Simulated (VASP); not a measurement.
# GaSb (I-4m2) in VASP: notebook

GaSb is run at these levels: PBE; tasks: single point.

All numbers are computed with VASP 6.6.1; they aren't measurements. Logs are shortened: lines on timing, memory, paths and dates and some standing lists are left out, and cuts for length are marked.

### Step 1. The cell of the first run

It takes space group I-4m2 (No. 119, tetragonal). Conventional cell: a = 4.395 Å, b = 4.395 Å, c = 6.340 Å, α = 90.00°, β = 90.00°, γ = 90.00°. Within 3.6 Å of Ga (site symmetry -4m2) lie 4 Sb at 2.71 Å. Sb (site symmetry -4m2) has 4 Ga at 2.71 Å within 3.6 Å.

### Step 2. Single point, PBE (strain along c alone, the other axes held: +2.0 %)

INCAR

```
ALGO     = Normal         # electronic algorithm
EDIFF    = 1E-7           # SCF threshold, eV
ENCUT    = 520            # plane-wave cutoff, eV
GGA      = PE             # functional
ISIF     = 2              # what is computed and relaxed
ISMEAR   = 0              # smearing method
LASPH    = T              # aspherical terms in the spheres
LCHARG   = F              # write CHGCAR
LREAL    = F              # projectors in reciprocal space
LWAVE    = F              # write WAVECAR
NBANDS   = 26             # bands
NELM     = 80             # most SCF steps
PREC     = Accurate       # precision mode
SIGMA    = 0.1            # smearing width, eV
```

KPOINTS

```
k-points
0
Gamma
  12 12 8
```

POSCAR

```
GaSb
1.0
    3.1077436235      3.1077436235      0.0000000000
   -3.1077436235      3.1077436235      0.0000000000
    0.0000000000      0.0000000000      6.3397969919
Ga Sb
2 2
Direct
    0.0000000000      0.0000000000      0.0000000000
    0.5000000000      0.5000000000      0.5000000000
    0.5000000000      0.0000000000      0.2500000000
    0.0000000000      0.5000000000      0.7500000000
```

Potentials or basis: VASP PAW PBE potentials, release 64 (Ga_d, Sb).

Started as:

```console
> cat potpaw_PBE.64/Ga_d/POTCAR potpaw_PBE.64/Sb/POTCAR > POTCAR
> mpirun -np 1 vasp_std > vasp.out
```

OUTCAR:

```text
EDIFF = 1E-7
   ENCUT = 520
   GGA = PE
   ISIF = 2
   ISMEAR = 0
   LASPH = T
   LREAL = F
   NELM = 80
   PREC = Accurate

 ion  position               nearest neighbor table
   1  0.000  0.000  0.000-   3 2.71   4 2.71   4 2.71   3 2.71
   2  0.500  0.500  0.500-   3 2.71   4 2.71   3 2.71   4 2.71
   3  0.500  0.000  0.250-   1 2.71   2 2.71   2 2.71   1 2.71
   4  0.000  0.500  0.750-   1 2.71   2 2.71   1 2.71   2 2.71

  LATTYP: Found a simple tetragonal cell.
 ALAT       =     4.3950131807
 C/A-ratio  =     1.4424978336

  Lattice vectors:

 A1 = (   3.1077436235,   3.1077436235,   0.0000000000)
 A2 = (  -3.1077436235,   3.1077436235,   0.0000000000)
 A3 = (   0.0000000000,   0.0000000000,   6.3397969919)

Analysis of symmetry for initial positions (statically):
=====================================================================
 Subroutine PRICEL returns following result:

  LATTYP: Found a body centered tetragonal cell.
 ALAT       =     4.3950131807
 C/A-ratio  =     1.4424978336

  Lattice vectors:

 A1 = (   3.1077436235,   0.0000000000,  -3.1698984960)
 A2 = (  -3.1077436235,   0.0000000000,  -3.1698984959)
 A3 = (   0.0000000000,   3.1077436235,   3.1698984959)

   2 primitive cells build up your supercell.

 Routine SETGRP: Setting up the symmetry group for a
 simple tetragonal supercell.

 Subroutine GETGRP returns: Found  8 space group operations
 (whereof  8 operations were pure point group operations)
 out of a pool of 16 trial point group operations.

The static configuration has the point symmetry D_2d.

Analysis of symmetry for dynamics (positions and initial velocities):
=====================================================================
 Subroutine PRICEL returns following result:

  LATTYP: Found a body centered tetragonal cell.
 ALAT       =     4.3950131807
 C/A-ratio  =     1.4424978336

  Lattice vectors:

 A1 = (   3.1077436235,   0.0000000000,  -3.1698984960)
 A2 = (  -3.1077436235,   0.0000000000,  -3.1698984959)
 A3 = (   0.0000000000,   3.1077436235,   3.1698984959)

   2 primitive cells build up your supercell.

 Routine SETGRP: Setting up the symmetry group for a
 simple tetragonal supercell.

 Subroutine GETGRP returns: Found  8 space group operations
 (whereof  8 operations were pure point group operations)
 out of a pool of 16 trial point group operations.

The dynamic configuration has the point symmetry D_2d.

 Subroutine INISYM returns: Found  8 space group operations
 (whereof  8 operations are pure point group operations),
 and found     2 'primitive' translations

----------------------------------------------------------------------------------------

                                     Primitive cell

  volume of cell :      61.2302

  direct lattice vectors                    reciprocal lattice vectors
     3.107743624  0.000000000 -3.169898496     0.160888432  0.160888432 -0.157733757
    -3.107743624  0.000000000 -3.169898496    -0.160888432  0.160888432 -0.157733757
     0.000000000  3.107743624  3.169898496     0.000000000  0.321776865  0.000000000

  length of vectors
     4.439180882  4.439180882  4.439180882     0.276857569  0.276857569  0.321776865

  position of ions in fractional coordinates (direct lattice)
     0.000000000  0.000000000  0.000000000
     0.250000000  0.750000000  0.500000000

  ion indices of the primitive-cell ions
   primitive index   ion index
                 1           1
                 2           3

----------------------------------------------------------------------------------------

 KPOINTS: k-points

Automatic generation of k-mesh.
 Grid dimensions read from file:
 generate k-points for:   12   12    8

 Generating k-lattice:

  Cartesian coordinates                     Fractional coordinates (reciprocal lattice)
     0.013407369  0.013407369  0.000000000     0.083333333  0.000000000  0.000000000
    -0.013407369  0.013407369  0.000000000     0.000000000  0.083333333  0.000000000
     0.000000000  0.000000000  0.019716720     0.000000000  0.000000000  0.125000000

  Length of vectors
     0.018960884  0.018960884  0.019716720

  Shift w.r.t. Gamma in fractional coordinates (k-lattice)
     0.000000000  0.000000000  0.000000000

 Subroutine IBZKPT returns following result:
 ===========================================

 Found    140 irreducible k-points:

 Following reciprocal coordinates:
            Coordinates               Weight
  0.000000  0.000000  0.000000      1.000000
  0.083333  0.000000  0.000000      4.000000
  0.166667  0.000000  0.000000      4.000000
  0.250000  0.000000  0.000000      4.000000
  0.333333  0.000000  0.000000      4.000000
  0.416667  0.000000  0.000000      4.000000
[... 16 lines left out ...]
  0.333333  0.333333  0.000000      4.000000
  0.416667  0.333333  0.000000      8.000000
 [... further k-points ...]
   k-points           NKPTS =    140   k-points in BZ     NKDIM =    140   number of bands    NBANDS=     26
   number of dos      NEDOS =    301   number of ions     NIONS =      4
   total plane-waves  NPLWV =  62208
   dimension x,y,z NGX =    36 NGY =   36 NGZ =   48
   dimension x,y,z NGXF=    72 NGYF=   72 NGZF=   96
   ions per type =               2   2
   NGX,Y,Z   is equivalent  to a cutoff of  13.62, 13.62, 12.59 a.u.
   NGXF,Y,Z  is equivalent  to a cutoff of  27.23, 27.23, 25.17 a.u.
 SYSTEM =  unknown system
   PREC   = accura    normal or accurate (medium, high low for compatibility)
   ISTART =      0    job   : 0-new  1-cont  2-samecut
   ICHARG =      2    charge: 1-file 2-atom 10-const
   ISPIN  =      1    spin polarized calculation?
   LNONCOLLINEAR =      F non collinear calculations
   LSORBIT =      F    spin-orbit coupling
   LASPH  =      T    aspherical Exc in radial PAW
   ENCUT  =  520.0 eV  38.22 Ry    6.18 a.u.   8.17  8.17 11.79*2*pi/ulx,y,z
   NELM   =     80;   NELMIN=  2; NELMDL= -5     # of ELM steps
   EDIFF  = 0.1E-06   stopping-criterion for ELM
   LREAL  =      F    real-space projection
   EDIFFG = 0.1E-05   stopping-criterion for IOM
   NSW    =      0    number of steps for IOM
   IBRION =     -1    ionic relax: 0-MD 1-quasi-New 2-CG
   NFREE  =      0    steps in history (QN), initial steepest desc. (CG)
   ISIF   =      2    stress and relaxation
   ISYM   =      2    0-nonsym 1-usesym 2-fastsym
   POTIM  = 0.5000    time-step for ionic-motion
   TEBEG  =    0.0;   TEEND  =   0.0 temperature during run
   PSTRESS=    0.0 pullay stress
   NELECT =      36.0000    total number of electrons
   NUPDOWN=      -1.0000    fix difference up-down
   EMIN   =  10.00;   EMAX   =-10.00  energy-range for DOS
   EFERMI =   0.00;   METHOD = LEGACY
   ISMEAR =     0;   SIGMA  =   0.10  broadening in eV -4-tet -1-fermi 0-gaus
   EFERMI_NEDOS =   21; number of points for ismear=-14 and -15
   IALGO  =     38    algorithm
   IMIX   =      4    mixing-type and parameters
     AMIX     =   0.40;   BMIX     =  1.00
     AMIX_MAG =   1.60;   BMIX_MAG =  1.00
  volume/ion in A,a.u.               =      30.62       206.60
  Fermi-wavevector in a.u.,A,eV,Ry     =   1.088538  2.057039 16.121759  1.184916
  Thomas-Fermi vector in A             =   2.224722
   LORBIT       =      0    0 simple, 1 ext, 2 COOP (PROOUT), +10 PAW based schemes
   GGA     = PE    functional components
   LHFCALC =     F    Hartree Fock is set to
   AEXX    =    0.0000 exact exchange contribution
   IVDW    =     0    specifies the selected vdW correction
   LEPSILON=     F    determine dielectric tensor
   LRPA    =     F    only Hartree local field effects (RPA)
 non-spin polarized calculation
 Gauss-broadening in eV      SIGMA  =   0.10
  energy-cutoff  :      520.00
  volume of cell :      122.46
 maximum number of plane-waves:      3324
 NGX is ok and might be reduce to    36

 number of electron      35.9999975 magnetization

 Free energy of the ion-electron system (eV)
  ---------------------------------------------------
  ext. energy  EPLUGINS =         0.00000000
  ---------------------------------------------------
  free energy    TOTEN  =       -14.73693270 eV

  energy without entropy =      -14.73672585  energy(sigma->0) =      -14.73682927

 E-fermi :   4.2976     XC(G=0):  -8.7996

 val. band max:        4.2432450705   @ k =   0.0000   0.0000   0.0000
 cond. band min:       4.4735377868   @ k =   0.5000   0.0000   0.5000
 fundamental gap:      0.2302927163
 Fermi energy:         4.2976006400

 k-point     1 :       0.0000    0.0000    0.0000
  band No.  band energies     occupation
      1     -10.7431      2.00000
      2     -10.7097      2.00000
      3     -10.7069      2.00000
      4     -10.7069      2.00000
      5     -10.6880      2.00000
      6     -10.6880      2.00000
[... 18 lines left out ...]
     25       9.9471      0.00000
     26      12.4731      0.00000

 k-point     2 :       0.0833    0.0000    0.0000
  band No.  band energies     occupation
      1     -10.7424      2.00000
      2     -10.7091      2.00000
      3     -10.7079      2.00000
      4     -10.7065      2.00000
      5     -10.6887      2.00000
      6     -10.6883      2.00000
[... 18 lines left out ...]
     25      10.2127      0.00000
     26      12.0058      0.00000

 k-point     3 :       0.1667    0.0000    0.0000
  band No.  band energies     occupation
      1     -10.7406      2.00000
      2     -10.7110      2.00000
      3     -10.7072      2.00000
      4     -10.7055      2.00000
      5     -10.6905      2.00000
      6     -10.6892      2.00000
[... 18 lines left out ...]
     25      10.8668      0.00000
     26      11.2379      0.00000

 k-point     4 :       0.2500    0.0000    0.0000
  band No.  band energies     occupation
      1     -10.7381      2.00000
      2     -10.7153      2.00000
      3     -10.7048      2.00000
      4     -10.7039      2.00000
      5     -10.6928      2.00000
      6     -10.6906      2.00000
[... 18 lines left out ...]
     25      10.4992      0.00000
     26      10.7664      0.00000

 k-point     5 :       0.3333    0.0000    0.0000
  band No.  band energies     occupation
      1     -10.7353      2.00000
      2     -10.7202      2.00000
      3     -10.7024      2.00000
      4     -10.7019      2.00000
      5     -10.6950      2.00000
      6     -10.6925      2.00000
[... 18 lines left out ...]
     25      10.0170      0.00000
     26      10.0406      0.00000

 k-point     6 :       0.4167    0.0000    0.0000
  band No.  band energies     occupation
      1     -10.7323      2.00000
      2     -10.7248      2.00000
      3     -10.7002      2.00000
      4     -10.6996      2.00000
      5     -10.6969      2.00000
      6     -10.6947      2.00000
[... 427 lines left out ...]
 k-point    21 :       0.4167    0.2500    0.0000
  band No.  band energies     occupation
      1     -10.7369      2.00000
      2     -10.7334      2.00000
      3     -10.6954      2.00000
      4     -10.6946      2.00000
      5     -10.6937      2.00000
      6     -10.6907      2.00000
[... 18 lines left out ...]
     25      10.5234      0.00000
     26      11.1416      0.00000

 k-point    22 :       0.5000    0.2500    0.0000
  band No.  band energies     occupation
      1     -10.7358      2.00000
      2     -10.7358      2.00000
      3     -10.6946      2.00000
      4     -10.6946      2.00000
      5     -10.6920      2.00000
      6     -10.6920      2.00000
[... 18 lines left out ...]
     25      11.0666      0.00000
     26      11.0666      0.00000

 k-point    23 :       0.3333    0.3333    0.0000
  band No.  band energies     occupation
      1     -10.7385      2.00000
      2     -10.7341      2.00000
      3     -10.6946      2.00000
      4     -10.6937      2.00000
      5     -10.6933      2.00000
      6     -10.6895      2.00000
[... 18 lines left out ...]
     25      10.5568      0.00000
     26      10.8620      0.00000

 k-point    24 :       0.4167    0.3333    0.0000
  band No.  band energies     occupation
      1     -10.7394      2.00000
      2     -10.7373      2.00000
      3     -10.6927      2.00000
      4     -10.6925      2.00000
      5     -10.6915      2.00000
      6     -10.6896      2.00000
[... 18 lines left out ...]
     25      11.1339      0.00000
     26      11.4641      0.00000

 [... further k-points ...]

------------------------ aborting loop because EDIFF is reached ----------------------------------------

  FORCE on cell =-STRESS in cart. coord.  units (eV):
  Direction    XX          YY          ZZ          XY          YZ          ZX
  --------------------------------------------------------------------------------------
  -------------------------------------------------------------------------------------
  Total       -0.4082929     -0.4082929     -1.0572855      0.0000000      0.0000000      0.0000000
  in kB       -5.3417887     -5.3417887    -13.8327060      0.0000000      0.0000000      0.0000000
  external PRESSURE =      -8.1720945 kB  Pullay stress =       0.0000000 kB

 VOLUME and BASIS-vectors are now :
 -----------------------------------------------------------------------------
  energy-cutoff  :      520.00
  volume of cell :      122.46
      direct lattice vectors                 reciprocal lattice vectors
     3.107743624  3.107743624  0.000000000     0.160888432  0.160888432  0.000000000
    -3.107743624  3.107743624  0.000000000    -0.160888432  0.160888432  0.000000000
     0.000000000  0.000000000  6.339796992     0.000000000  0.000000000  0.157733757

 POSITION                                       TOTAL-FORCE (eV/Angst)
 -----------------------------------------------------------------------------------
      0.00000      0.00000      0.00000         0.000000      0.000000      0.000000
      0.00000      3.10774      3.16990         0.000000      0.000000     -0.000000
      1.55387      1.55387      1.58495        -0.000000     -0.000000      0.000000
     -1.55387      1.55387      4.75485        -0.000000     -0.000000      0.000000
 -----------------------------------------------------------------------------------
    total drift:                               -0.000000      0.000000      0.000000

  FREE ENERGIE OF THE ION-ELECTRON SYSTEM (eV)
  ---------------------------------------------------
  free  energy   TOTEN  =       -14.7369327007 eV

  energy  without entropy=      -14.7367258453  energy(sigma->0) =      -14.73682927
```

It took 3.4 min on 1 thread of Intel Xeon Platinum 8488C (Sapphire Rapids), shared host; peak memory 0.52 GiB.

What came out:

```
Free energy            : -14.7369 eV
Pressure               : -0.8 GPa
Band gap on the k mesh : zero (filled and empty bands touch)
```

Caveat: the cell differs from its parent crystal (strain along c alone, the other axes held: +2.0 %); semilocal functionals underestimate gaps, and a narrow one can read as zero; spin-orbit coupling is left out, which moves the levels of the heavy elements.

### Step 3. Single point, PBE (strain along c alone, the other axes held: +4.0 %)

INCAR

```
ALGO = Normal
EDIFF = 1E-7
ENCUT = 520
GGA = PE
ISIF = 2
ISMEAR = 0
LASPH = T
LCHARG = T
LELF = T
LREAL = F
LVHAR = T
LWAVE = F
NBANDS = 26
NELM = 80
PREC = Accurate
SIGMA = 0.1
```

KPOINTS is that of step 2.

POSCAR, as its differences from that of step 2:

```diff
@@ -4,3 +4,3 @@
    -3.1077436235      3.1077436235      0.0000000000
-    0.0000000000      0.0000000000      6.3397969919
+    0.0000000000      0.0000000000      6.4641067369
 Ga Sb
```

Potentials or basis: VASP PAW PBE potentials, release 64 (Ga_d, Sb).

Started as:

```console
> cat potpaw_PBE.64/Ga_d/POTCAR potpaw_PBE.64/Sb/POTCAR > POTCAR
> mpirun -np 1 vasp_std > vasp.out
```

OUTCAR:

```text
EDIFF = 1E-7
   ENCUT = 520
   GGA = PE
   ISIF = 2
   ISMEAR = 0
   LASPH = T
   LREAL = F
   NELM = 80
   PREC = Accurate

 ion  position               nearest neighbor table
   1  0.000  0.000  0.000-   3 2.73   4 2.73   4 2.73   3 2.73
   2  0.500  0.500  0.500-   3 2.73   4 2.73   3 2.73   4 2.73
   3  0.500  0.000  0.250-   1 2.73   2 2.73   2 2.73   1 2.73
   4  0.000  0.500  0.750-   1 2.73   2 2.73   1 2.73   2 2.73

[... 913 lines left out ...]

  FORCE on cell =-STRESS in cart. coord.  units (eV):
  Direction    XX          YY          ZZ          XY          YZ          ZX
  --------------------------------------------------------------------------------------
  -------------------------------------------------------------------------------------
  Total       -0.7837680     -0.7837680     -2.1129612      0.0000000      0.0000000      0.0000000
  in kB      -10.0570186    -10.0570186    -27.1127284      0.0000000      0.0000000      0.0000000
  external PRESSURE =     -15.7422552 kB  Pullay stress =       0.0000000 kB

 VOLUME and BASIS-vectors are now :
 -----------------------------------------------------------------------------
  energy-cutoff  :      520.00
  volume of cell :      124.86
      direct lattice vectors                 reciprocal lattice vectors
     3.107743624  3.107743624  0.000000000     0.160888432  0.160888432  0.000000000
    -3.107743624  3.107743624  0.000000000    -0.160888432  0.160888432  0.000000000
     0.000000000  0.000000000  6.464106737     0.000000000  0.000000000  0.154700416

 POSITION                                       TOTAL-FORCE (eV/Angst)
 -----------------------------------------------------------------------------------
      0.00000      0.00000      0.00000         0.000000     -0.000000     -0.000000
      0.00000      3.10774      3.23205        -0.000000     -0.000000      0.000000
      1.55387      1.55387      1.61603         0.000000      0.000000     -0.000000
     -1.55387      1.55387      4.84808         0.000000      0.000000     -0.000000
 -----------------------------------------------------------------------------------
    total drift:                               -0.000000      0.000000      0.000000

  FREE ENERGIE OF THE ION-ELECTRON SYSTEM (eV)
  ---------------------------------------------------
  free  energy   TOTEN  =       -14.7061575902 eV

  energy  without entropy=      -14.7058466863  energy(sigma->0) =      -14.70600214
```

OSZICAR:

```text
N       E                     dE             d eps       ncg     rms          rms(c)
DAV:   1     0.222171696905E+03    0.22217E+03   -0.16458E+04  7406   0.168E+03
DAV:   2     0.100835735205E+02   -0.21209E+03   -0.20551E+03  8210   0.388E+02
DAV:   3    -0.140530170194E+02   -0.24137E+02   -0.23864E+02  9032   0.113E+02
DAV:   4    -0.147705140381E+02   -0.71750E+00   -0.71559E+00  8110   0.204E+01
DAV:   5    -0.147907131438E+02   -0.20199E-01   -0.20193E-01  9878   0.329E+00    0.406E+00
DAV:   6    -0.147205701413E+02    0.70143E-01   -0.14255E-01 10134   0.456E+00    0.236E+00
DAV:   7    -0.147032526910E+02    0.17317E-01   -0.75969E-02  8358   0.181E+00    0.439E-01
DAV:   8    -0.147051370854E+02   -0.18844E-02   -0.12661E-02  8010   0.118E+00    0.883E-02
DAV:   9    -0.147058790297E+02   -0.74194E-03   -0.13852E-03  8130   0.317E-01    0.363E-02
DAV:  10    -0.147061217967E+02   -0.24277E-03   -0.28249E-04  8580   0.112E-01    0.108E-02
DAV:  11    -0.147061553048E+02   -0.33508E-04   -0.55889E-05  8616   0.337E-02    0.572E-03
DAV:  12    -0.147061576672E+02   -0.23624E-05   -0.49517E-06  8434   0.154E-02    0.836E-04
DAV:  13    -0.147061575902E+02    0.77008E-07   -0.22250E-07  7268   0.337E-03
   1 F= -.14706158E+02 E0= -.14706002E+02  d E =-.310904E-03
```

stdout:

```text
POSCAR found type information on POSCAR GaSb
 POSCAR found :  2 types and       4 ions
 scaLAPACK will be used
 LDA part: xc-table for (Slater+PW92), standard interpolation
 POSCAR, INCAR and KPOINTS ok, starting setup
 FFT: planning ... GRIDC
 FFT: planning ... GRID_SOFT
 FFT: planning ... GRID
 WAVECAR not read
 entering main loop
```

Wall time 3.2 min (1 thread of Intel Xeon Platinum 8488C (Sapphire Rapids), shared host); peak memory 0.52 GiB.

Results:

```yaml
Free_energy: -14.7062 eV
Pressure: -1.6 GPa
Band_gap_on_the_k_mesh: zero (filled and empty bands touch)
```

Caveat: the cell differs from its parent crystal (strain along c alone, the other axes held: +4.0 %); semilocal functionals underestimate gaps, and a narrow one can read as zero; spin-orbit coupling is left out, which moves the levels of the heavy elements.

The gap in the log of VASP goes by the Fermi energy; the results here count the filled bands.